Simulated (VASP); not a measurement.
# LiH (R-3m) in VASP: single point with PBE

Aim: the single point of LiH with PBE.

All numbers are computed with VASP 6.6.1; they aren't measurements. Logs are shortened: lines on timing, memory, paths and dates and some standing lists are left out, and cuts for length are marked.

**1. The cell of the first run**

It takes space group R-3m (No. 166, trigonal). Conventional cell: a = 2.807 Å, b = 2.807 Å, c = 28.560 Å, α = 90.00°, β = 90.00°, γ = 120.00°. Li (site symmetry -3m) has 6 H at 2.03 Å and 8 Li at 2.45 to 2.81 Å within 2.9 Å. Li (site symmetry -3m) has 6 H at 1.99 Å within 2.6 Å. Li (site symmetry 3m) has 6 H at 1.99 to 2.03 Å and 1 Li at 2.45 Å within 2.6 Å. Within 2.6 Å of H (site symmetry 3m) lie 6 Li at 1.99 Å. H (site symmetry 3m) has 6 Li at 2.03 Å and 12 H at 2.81 to 2.93 Å within 3.0 Å.

**2. Single point, PBE**

POSCAR reads:

```
LiH
1.0
    1.4032997754      0.8101955031      9.5201142129
   -1.4032997754      0.8101955031      9.5201142129
    0.0000000000     -1.6203910061      9.5201142129
Li H
4 4
Direct
    0.0000000000      0.0000000000      0.0000000000
    0.5000000000      0.5000000000      0.5000000000
    0.9142484545      0.9142484545      0.9142484545
    0.0857515455      0.0857515455      0.0857515455
    0.7928421540      0.7928421540      0.7928421540
    0.2071578460      0.2071578460      0.2071578460
    0.6238280783      0.6238280783      0.6238280783
    0.3761719217      0.3761719217      0.3761719217
```

INCAR.step1 reads:

```
SYSTEM = LiH
PREC = Accurate
ENCUT = 520
EDIFF = 1E-6
ISMEAR = 0
SIGMA = 0.02
LREAL = .False.
LASPH = .True.
NELM = 80
ALGO = Normal
ISIF = 2
LWAVE = .False.
LCHARG = .True.
GGA = PE
NBANDS = 18
```

KPOINTS.step1 reads:

```
regular mesh
0
Gamma
  12 12 12
  0 0 0
```

INCAR.step2 reads:

```
SYSTEM = LiH
PREC = Accurate
ENCUT = 520
EDIFF = 1E-6
ISMEAR = -5
SIGMA = 0.02
LREAL = .False.
LASPH = .True.
NELM = 80
ALGO = Normal
ISIF = 2
LWAVE = .False.
LCHARG = .False.
GGA = PE
LORBIT = 10
NEDOS = 1001
ICHARG = 11
```

KPOINTS.step2 reads:

```
regular mesh
0
Gamma
  18 18 18
  0 0 0
```

Potentials or basis: VASP PAW PBE potentials, release 64 (Li_sv, H).

The run is started by

```
$ cat potpaw_PBE.64/Li_sv/POTCAR potpaw_PBE.64/H/POTCAR > POTCAR
$ cp INCAR.step1 INCAR
$ cp KPOINTS.step1 KPOINTS
$ mpirun -np 1 vasp_std > vasp.out
$ cp INCAR.step2 INCAR
$ cp KPOINTS.step2 KPOINTS
$ mpirun -np 1 vasp_std > vasp.out
```

OUTCAR:

```text
SYSTEM = LiH
   PREC = Accurate
   ENCUT = 520
   EDIFF = 1E-6
   ISMEAR = -5
   LREAL = .False.
   LASPH = .True.
   NELM = 80
   ISIF = 2
   GGA = PE
   LORBIT = 10
   ICHARG = 11

 ion  position               nearest neighbor table
   1  0.000  0.000  0.000-   3 2.45   4 2.45
   2  0.500  0.500  0.500-
   3  0.914  0.914  0.914-   1 2.45
   4  0.086  0.086  0.086-   1 2.45
   5  0.793  0.793  0.793-
   6  0.207  0.207  0.207-
   7  0.624  0.624  0.624-
   8  0.376  0.376  0.376-

  LATTYP: Found a trigonal (rhomboedric) cell.
 ALAT       =     9.6570306844
 COS(alpha) =     0.9577678021

  Lattice vectors:

 A1 = (   1.4032997754,   0.8101955031,   9.5201142129)
 A2 = (  -1.4032997754,   0.8101955031,   9.5201142129)
 A3 = (   0.0000000000,  -1.6203910061,   9.5201142129)

Analysis of symmetry for initial positions (statically):
=====================================================================
 Subroutine PRICEL returns:
 Original cell was already a primitive cell.

 Routine SETGRP: Setting up the symmetry group for a
 trigonal (rhombohedral) supercell.

 Subroutine GETGRP returns: Found 12 space group operations
 (whereof 12 operations were pure point group operations)
 out of a pool of 12 trial point group operations.

The static configuration has the point symmetry D_3d.

Analysis of symmetry for dynamics (positions and initial velocities):
=====================================================================
 Subroutine PRICEL returns:
 Original cell was already a primitive cell.

 Routine SETGRP: Setting up the symmetry group for a
 trigonal (rhombohedral) supercell.

 Subroutine GETGRP returns: Found 12 space group operations
 (whereof 12 operations were pure point group operations)
 out of a pool of 12 trial point group operations.

The dynamic configuration has the point symmetry D_3d.

 Subroutine INISYM returns: Found 12 space group operations
 (whereof 12 operations are pure point group operations),
 and found     1 'primitive' translations

----------------------------------------------------------------------------------------

                                     Primitive cell

  volume of cell :      64.9432

  direct lattice vectors                    reciprocal lattice vectors
     1.403299775  0.810195503  9.520114213     0.356303057  0.205711666  0.035013586
    -1.403299775  0.810195503  9.520114213    -0.356303057  0.205711666  0.035013586
     0.000000000 -1.620391006  9.520114213     0.000000000 -0.411423332  0.035013586

  length of vectors
     9.657030684  9.657030684  9.657030684     0.412910534  0.412910534  0.412910534

  position of ions in fractional coordinates (direct lattice)
     0.000000000  0.000000000  0.000000000
     0.500000000  0.500000000  0.500000000
     0.914248454  0.914248454  0.914248454
     0.085751546  0.085751546  0.085751546
     0.792842154  0.792842154  0.792842154
     0.207157846  0.207157846  0.207157846
     0.623828078  0.623828078  0.623828078
     0.376171922  0.376171922  0.376171922

  ion indices of the primitive-cell ions
   primitive index   ion index
                 1           1
                 2           2
                 3           3
                 4           4
                 5           5
                 6           6
                 7           7
                 8           8

----------------------------------------------------------------------------------------

 KPOINTS: regular mesh

Automatic generation of k-mesh.
 Grid dimensions read from file:
 generate k-points for:   18   18   18

 Generating k-lattice:

  Cartesian coordinates                     Fractional coordinates (reciprocal lattice)
     0.019794614  0.011428426  0.001945199     0.055555556 -0.000000000  0.000000000
    -0.019794614  0.011428426  0.001945199    -0.000000000  0.055555556  0.000000000
     0.000000000 -0.022856852  0.001945199     0.000000000  0.000000000  0.055555556

  Length of vectors
     0.022939474  0.022939474  0.022939474

  Shift w.r.t. Gamma in fractional coordinates (k-lattice)
     0.000000000  0.000000000  0.000000000

 TETIRR: Found   2916 inequivalent tetrahedra from    34992

 Subroutine IBZKPT returns following result:
 ===========================================

 Found    580 irreducible k-points:

 Following reciprocal coordinates:
            Coordinates               Weight
  0.000000  0.000000  0.000000      1.000000
  0.055556  0.000000  0.000000      6.000000
  0.111111  0.000000  0.000000      6.000000
  0.166667 -0.000000  0.000000      6.000000
  0.222222 -0.000000  0.000000      6.000000
  0.277778 -0.000000  0.000000      6.000000
[... 16 lines left out ...]
 -0.277778  0.055556 -0.000000     12.000000
 -0.222222  0.055556 -0.000000     12.000000
 [... further k-points ...]
   k-points           NKPTS =    580   k-points in BZ     NKDIM =    580   number of bands    NBANDS=     13
   number of dos      NEDOS =   1001   number of ions     NIONS =      8
   total plane-waves  NPLWV = 373248
   dimension x,y,z NGX =    72 NGY =   72 NGZ =   72
   dimension x,y,z NGXF=   144 NGYF=  144 NGZF=  144
   ions per type =               4   4
   NGX,Y,Z   is equivalent  to a cutoff of  12.39, 12.39, 12.39 a.u.
   NGXF,Y,Z  is equivalent  to a cutoff of  24.79, 24.79, 24.79 a.u.
 SYSTEM =  LiH
   PREC   = accura    normal or accurate (medium, high low for compatibility)
   ISTART =      0    job   : 0-new  1-cont  2-samecut
   ICHARG =     11    charge: 1-file 2-atom 10-const
   ISPIN  =      1    spin polarized calculation?
   LNONCOLLINEAR =      F non collinear calculations
   LSORBIT =      F    spin-orbit coupling
   LASPH  =      T    aspherical Exc in radial PAW
   ENCUT  =  520.0 eV  38.22 Ry    6.18 a.u.  17.96 17.96 17.96*2*pi/ulx,y,z
   NELM   =     80;   NELMIN=  2; NELMDL=  0     # of ELM steps
   EDIFF  = 0.1E-05   stopping-criterion for ELM
   LREAL  =      F    real-space projection
   EDIFFG = 0.1E-04   stopping-criterion for IOM
   NSW    =      0    number of steps for IOM
   IBRION =     -1    ionic relax: 0-MD 1-quasi-New 2-CG
   NFREE  =      0    steps in history (QN), initial steepest desc. (CG)
   ISIF   =      2    stress and relaxation
   ISYM   =      2    0-nonsym 1-usesym 2-fastsym
   POTIM  = 0.5000    time-step for ionic-motion
   TEBEG  =    0.0;   TEEND  =   0.0 temperature during run
   PSTRESS=    0.0 pullay stress
   NELECT =      16.0000    total number of electrons
   NUPDOWN=      -1.0000    fix difference up-down
   EMIN   =  10.00;   EMAX   =-10.00  energy-range for DOS
   EFERMI =   0.00;   METHOD = LEGACY
   ISMEAR =    -5;   SIGMA  =   0.02  broadening in eV -4-tet -1-fermi 0-gaus
   EFERMI_NEDOS =   21; number of points for ismear=-14 and -15
   IALGO  =     38    algorithm
   IMIX   =      4    mixing-type and parameters
     AMIX     =   0.40;   BMIX     =  1.00
     AMIX_MAG =   1.60;   BMIX_MAG =  1.00
  volume/ion in A,a.u.               =       8.12        54.78
  Fermi-wavevector in a.u.,A,eV,Ry     =   1.026290  1.939408 14.330635  1.053272
  Thomas-Fermi vector in A             =   2.160175
   LORBIT       =     10    0 simple, 1 ext, 2 COOP (PROOUT), +10 PAW based schemes
   GGA     = PE    functional components
   LHFCALC =     F    Hartree Fock is set to
   AEXX    =    0.0000 exact exchange contribution
   IVDW    =     0    specifies the selected vdW correction
   LEPSILON=     F    determine dielectric tensor
   LRPA    =     F    only Hartree local field effects (RPA)
 non-spin polarized calculation
 Fermi weights with tetrahedron method with Bloechl corrections
  energy-cutoff  :      520.00
  volume of cell :       64.94
 maximum number of plane-waves:      1770

 number of electron      15.9999981 magnetization

 Free energy of the ion-electron system (eV)
  ---------------------------------------------------
  ext. energy  EPLUGINS =         0.00000000
  ---------------------------------------------------
  free energy    TOTEN  =       -24.29377291 eV

  energy without entropy =      -24.29377291  energy(sigma->0) =      -24.29377291

 E-fermi :   0.0272     XC(G=0):  -8.4804

 val. band max:        0.0030073156   @ k =   0.5000   0.5000   0.0000
 cond. band min:       3.6225665367   @ k =   0.5000  -0.0000   0.0000
 fundamental gap:      3.6195592211
 Fermi energy:         0.0272498894

 k-point     1 :       0.0000    0.0000    0.0000
  band No.  band energies     occupation
      1     -44.3612      2.00000
      2     -44.3038      2.00000
      3     -44.3002      2.00000
      4     -44.2493      2.00000
      5      -5.3597      2.00000
      6      -4.3563      2.00000
      7      -4.3384      2.00000
      8      -2.8187      2.00000
      9       4.7153      0.00000
     10       9.0486      0.00000
     11       9.0743      0.00000
     12      14.0851      0.00000
     13      15.3509      0.00000
[... 353 lines left out ...]
 k-point    24 :      -0.2222    0.0556   -0.0000
  band No.  band energies     occupation
      1     -44.3435      2.00000
      2     -44.2869      2.00000
      3     -44.2812      2.00000
      4     -44.2348      2.00000
      5      -4.3289      2.00000
      6      -3.3875      2.00000
      7      -3.1005      2.00000
      8      -1.5554      2.00000
      9       5.0890      0.00000
     10       7.7919      0.00000
     11       8.2917      0.00000
     12       8.9012      0.00000
     13      10.0920      0.00000

 [... further k-points ...]

------------------------ aborting loop because EDIFF is reached ----------------------------------------

  FORCE on cell =-STRESS in cart. coord.  units (eV):
  Direction    XX          YY          ZZ          XY          YZ          ZX
  --------------------------------------------------------------------------------------
  -------------------------------------------------------------------------------------
  Total       -0.0999535     -0.0999535     -0.0727901      0.0000000     -0.0000000     -0.0000000
  in kB       -2.4658958     -2.4658958     -1.7957641      0.0000000     -0.0000000     -0.0000000
  external PRESSURE =      -2.2425186 kB  Pullay stress =       0.0000000 kB

 VOLUME and BASIS-vectors are now :
 -----------------------------------------------------------------------------
  energy-cutoff  :      520.00
  volume of cell :       64.94
      direct lattice vectors                 reciprocal lattice vectors
     1.403299775  0.810195503  9.520114213     0.356303057  0.205711666  0.035013586
    -1.403299775  0.810195503  9.520114213    -0.356303057  0.205711666  0.035013586
     0.000000000 -1.620391006  9.520114213     0.000000000 -0.411423332  0.035013586

 POSITION                                       TOTAL-FORCE (eV/Angst)
 -----------------------------------------------------------------------------------
      0.00000      0.00000      0.00000         0.000000      0.000000      0.000000
      0.00000      0.00000     14.28017         0.000000      0.000000     -0.000000
      0.00000      0.00000     26.11125         0.000000     -0.000000     -0.001254
      0.00000      0.00000      2.44909         0.000000      0.000000      0.001254
      0.00000      0.00000     22.64384         0.000000      0.000000      0.000488
      0.00000      0.00000      5.91650         0.000000     -0.000000     -0.000488
      0.00000      0.00000     17.81674         0.000000     -0.000000     -0.000465
      0.00000      0.00000     10.74360         0.000000      0.000000      0.000465
 -----------------------------------------------------------------------------------
    total drift:                               -0.000000     -0.000000      0.000000

  FREE ENERGIE OF THE ION-ELECTRON SYSTEM (eV)
  ---------------------------------------------------
  free  energy   TOTEN  =       -24.2937729144 eV

  energy  without entropy=      -24.2937729144  energy(sigma->0) =      -24.29377291

 total charge

# of ion       s       p       d       tot
------------------------------------------
    1        2.020   0.058   0.000   2.078
    2        2.022   0.062   0.000   2.084
    3        2.021   0.060   0.000   2.081
    4        2.021   0.060   0.000   2.081
    5        0.548   0.002   0.000   0.550
    6        0.548   0.002   0.000   0.550
    7        0.540   0.002   0.000   0.541
    8        0.540   0.002   0.000   0.541
--------------------------------------------------
tot         10.259   0.247   0.000  10.507
```

Run time: 41 min. Hardware: 1 thread of Intel Xeon 6975P-C (Granite Rapids), shared host; peak memory 0.92 GiB.

Results:

| Quantity | Value |
| --- | --- |
| Valence electrons inside the program's atomic spheres | Li 2.08; H 0.55, 0.54 (each value once) |

Caveat: the cutoff is under 1.25 times the usual one of these potentials, so pressure, stress and relaxed cells hold a basis-set (Pulay) error.
